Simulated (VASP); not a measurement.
# Be (P6_3/mmc) in VASP: a series of runs, part 2 of 2

VASP 6.6.1. The steps go on from the part before.

## Step 3: Single point, r2SCAN

Input file POSCAR:

```
Be
1.0
    2.2645998697      0.0000000000      0.0000000000
   -1.1322999349      1.9612010165      0.0000000000
    0.0000000000      0.0000000000      3.5612588026
Be
2
Direct
    0.3333333333      0.6666666667      0.2500000000
    0.6666666667      0.3333333333      0.7500000000
```

Input file INCAR.step1:

```
PREC = Accurate
ENCUT = 520
ISMEAR = 1
SIGMA = 0.6
LREAL = F
LASPH = T
NELM = 80
NBANDS = 9
GGA = PE
ALGO = Normal
EDIFF = 1E-4
LWAVE = T
LCHARG = F
```

Input file INCAR.step2:

```
PREC = Accurate
ENCUT = 520
EDIFF = 1E-6
ISMEAR = 1
SIGMA = 0.6
LREAL = F
LASPH = T
NELM = 80
ALGO = Normal
ISIF = 2
LWAVE = F
LCHARG = F
METAGGA = R2SCAN
LMIXTAU = T
NBANDS = 9
ISTART = 1
```

Input file KPOINTS:

```
Automatic mesh
0
Gamma
  16 16 9
```

Potentials or basis: VASP PAW PBE potentials, release 64 (Be).

The run is started by

```console
cat potpaw_PBE.64/Be/POTCAR > POTCAR
cp INCAR.step1 INCAR
mpirun -np 1 vasp_std > vasp.out
cp INCAR.step2 INCAR
mpirun -np 1 vasp_std > vasp.out
```

Wall time 55 s (1 thread of Intel Xeon Platinum 8488C (Sapphire Rapids), shared host); peak memory 0.13 GiB.

The run converged. Its results:

```yaml
Free_energy: -8.6843 eV
Pressure: 0.2 GPa
Band_gap_on_the_k_mesh: zero (bands 2 and 3 overlap by 1.70 eV)
```

Levels at points of the mesh, in eV from the Fermi level:
| k point | band 1 | band 2 | band 3 | band 4 | band 5 |
| --- | --- | --- | --- | --- | --- |
| (0.00, 0.00, 0.00) | -12.15 | -4.65 | 1.17 | 17.39 | 17.39 |
| (0.50, 0.00, 0.00) | -5.31 | -3.28 | 4.02 | 6.87 | 7.31 |

Caveat: so wide a smearing shifts energies and pressures; the PAW data sets were made with another functional, which shifts forces and pressure a little.

## Step 4: Single point, r2SCAN

POSCAR is that of step 3.

Input file INCAR.step1:

```
PREC     = Accurate       # precision mode
ENCUT    = 520            # plane-wave cutoff, eV
ISMEAR   = 1              # smearing method
SIGMA    = 1.0            # smearing width, eV
LREAL    = F              # projectors in reciprocal space
LASPH    = T              # aspherical terms in the spheres
NELM     = 100            # most SCF steps
NBANDS   = 9              # bands
GGA      = PE             # functional
ALGO     = Normal         # electronic algorithm
EDIFF    = 1E-4           # SCF threshold, eV
LWAVE    = T              # write WAVECAR
LCHARG   = F              # write CHGCAR
```

Input file INCAR.step2:

```
PREC     = Accurate       # precision mode
ENCUT    = 520            # plane-wave cutoff, eV
EDIFF    = 1E-6           # SCF threshold, eV
ISMEAR   = 1              # smearing method
SIGMA    = 1.0            # smearing width, eV
LREAL    = F              # projectors in reciprocal space
LASPH    = T              # aspherical terms in the spheres
NELM     = 100            # most SCF steps
ALGO     = Normal         # electronic algorithm
ISIF     = 2              # what is computed and relaxed
LWAVE    = F              # write WAVECAR
LCHARG   = F              # write CHGCAR
METAGGA  = R2SCAN         # meta-GGA
LMIXTAU  = T            
NBANDS   = 9              # bands
ISTART   = 1
```

KPOINTS is that of step 3.

The run is started by

```console
cat potpaw_PBE.64/Be/POTCAR > POTCAR
cp INCAR.step1 INCAR
mpirun -np 1 vasp_std > vasp.out
cp INCAR.step2 INCAR
mpirun -np 1 vasp_std > vasp.out
```

Run time: 59 s. Hardware: 1 thread of Intel Xeon Platinum 8488C (Sapphire Rapids), shared host; peak memory 0.14 GiB.

The run converged. Its results:

```
Free energy            : -8.6749 eV
Pressure               : -0.2 GPa
Band gap on the k mesh : zero (bands 2 and 3 overlap by 1.70 eV)
```

Levels at points of the mesh, in eV from the Fermi level:
```
           k point  band 1  band 2  band 3  band 4  band 5
(0.00, 0.00, 0.00)  -12.33   -4.83    0.99   17.21   17.21
(0.50, 0.00, 0.00)   -5.50   -3.47    3.84    6.69    7.13
```

Caveat: so wide a smearing shifts energies and pressures; the PAW data sets were made with another functional, which shifts forces and pressure a little.

## Step 5: Single point, r2SCAN

POSCAR is that of step 4.

Input file INCAR.step1:

```
SYSTEM = Be
PREC = Accurate
ENCUT = 520
ISMEAR = 1
SIGMA = 0.2
LREAL = .False.
LASPH = .True.
NELM = 60
NBANDS = 9
GGA = PE
ALGO = Normal
EDIFF = 1E-4
LWAVE = .True.
LCHARG = .False.
```

Input file INCAR.step2:

```
SYSTEM = Be
PREC = Accurate
ENCUT = 520
EDIFF = 1E-6
ISMEAR = 1
SIGMA = 0.2
LREAL = .False.
LASPH = .True.
NELM = 60
ALGO = Normal
ISIF = 2
LWAVE = .False.
LCHARG = .False.
METAGGA = R2SCAN
LMIXTAU = .True.
NBANDS = 9
ISTART = 1
```

Input file KPOINTS:

```
Automatic mesh
0
Gamma
  16 16 9
  0 0 0
```

The run is started by

```console
cat potpaw_PBE.64/Be/POTCAR > POTCAR
cp INCAR.step1 INCAR
mpirun -np 1 vasp_std > vasp.out
cp INCAR.step2 INCAR
mpirun -np 1 vasp_std > vasp.out
```

Wall time 64 s (1 thread of Intel Xeon Platinum 8488C (Sapphire Rapids), shared host); peak memory 0.13 GiB.

It converged, with:

| Property | Result |
| --- | --- |
| Free energy | -8.6863 eV |
| Pressure | 0.2 GPa |
| Band gap on the k mesh | zero (bands 2 and 3 overlap by 1.70 eV) |

Levels at points of the mesh, in eV from the Fermi level:
```
           k point  band 1  band 2  band 3  band 4  band 5  band 6  band 7
(0.00, 0.00, 0.00)  -12.21   -4.71    1.11   17.33   17.33   20.37   20.37
(0.50, 0.00, 0.00)   -5.38   -3.35    3.96    6.81    7.25   10.21   10.64
```

Caveat: the PAW data sets were made with another functional, which shifts forces and pressure a little.

## Step 6: Overview

| smearing | gap on the mesh (eV) | pressure (GPa) |
| --- | --- | --- |
| methfessel-paxton 0.3 eV | none | 0.2 |
| methfessel-paxton 0.6 eV | none | 0.2 |
| methfessel-paxton 1 eV | none | -0.2 |
| methfessel-paxton 0.2 eV | none | 0.2 |

Alike in all rows: task single point; level r2SCAN; potentials or basis VASP PAW PBE potentials, release 64 (Be); no spin polarisation; cell as given; k mesh 16 × 16 × 9; cutoff (eV) 520.

Caveats: the PAW data sets were made with another functional, which shifts forces and pressure a little; so wide a smearing shifts energies and pressures (at least some runs).

Total energies depend on the potentials used, so only differences within one code and one set of settings carry meaning.
